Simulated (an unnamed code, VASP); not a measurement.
## One calculation of HfO2, two programs

File INCAR:

```
SYSTEM = HfO2
  ALGO = Normal
  DIPOL = 0.5 0.5 0.500
  EDIFF = 1E-6
  ENCUT = 520
  GGA = PE
  GGA_COMPAT = .False.
  IDIPOL = 3
  ISIF = 2
  ISMEAR = 0
  IVDW = 12
  LASPH = .True.
  LCHARG = .False.
  LDIPOL = .True.
  LREAL = .False.
  LWAVE = .False.
  NBANDS = 18
  NELM = 120
  NELMDL = -8
  PREC = Accurate
  SIGMA = 0.02
```

KPOINTS

```
k-points
0
Gamma
  9 9 1
  0 0 0
```

POSCAR

```
HfO2
1.0
    2.9830000000      0.0000000000      0.0000000000
   -1.4915000000      2.5833537795      0.0000000000
    0.0000000000      0.0000000000     32.0000000000
Hf O
1 2
Direct
    0.0000000000      0.0000000000      0.5000000000
    0.3333333333      0.6666666667      0.5314843750
    0.6666666667      0.3333333333      0.4685156250
```

Input for the unnamed code:

```yaml
crystal:
  lattice:
    - [2.983, 0.0, 0.0]
    - [-1.4915, 2.5833537795, 0.0]
    - [0.0, 0.0, 32.0]
  atoms:
    - { symbol: Hf, position: [0.0, 0.0, 0.5] }
    - { symbol: O, position: [0.3333333333, 0.6666666667, 0.531484375] }
    - { symbol: O, position: [0.6666666667, 0.3333333333, 0.468515625] }
  periodic: [true, true, false]
basis:
  ecutwfc: 420
kpoints:
  mp_grid: { grid: [9, 9, 1] }
hamiltonian:
  xc: pbe
  pseudopotentials: { kind: paw, paw: { folder: soft_1 } }
  dispersion: d3bj
scf:
  occupations: { method: gaussian, width: 0.02 }
output:
  forces: true
  stress: true
  eigenvalues: true
```

Alike in both runs: task single point; functional PBE; dispersion D3(BJ); k mesh 9 × 9 × 1; occupations gaussian, width 0.02 eV; no spin polarisation.

```csv
,VASP,unnamed code
version,VASP 6.6.1,unnamed code
potentials or method,"VASP PAW PBE potentials, release 64 (Hf_pv, O), cutoff 520 eV","scalar-relativistic, plane waves, PAW"
valence electrons in the cell,22,38
```

|  | VASP | unnamed code | unnamed code less VASP |
| --- | --- | --- | --- |
| gap on the k mesh at the Fermi level (eV) | 5.10 | 5.02 | -0.072 |
| least direct gap on the mesh (eV) | 5.45 | 5.40 | -0.059 |
| rms of the force components (eV/Å) | 0.899 | 1.025 | +0.1257 |

Atom by atom the forces differ by 0.126 eV/Å (rms over components). VASP's potentials hold 22 valence electrons a cell and the unnamed code's 38, so a difference there can come from the potentials and not from the codes.

Spin-orbit coupling is off throughout.

Cost of the runs:

|  | unnamed code | VASP |
| --- | --- | --- |
| wall time | 5 s | not given |
| run on | 1 thread | 1 core |
| processor | Arm Neoverse V2 | Intel Xeon 6975P-C (Granite Rapids) |
| launch command | `dft run input.yaml --threads 1 --pin off --max-ram 3072MiB --backend cpu --events-out ev --progress --plain --runs-dir out` | `mpirun -np 1 vasp_std > vasp.out` |

Each run was timed once on a host shared with other jobs, which can slow it. A run may also have computed things that aren't shown. The unnamed code was a development build.
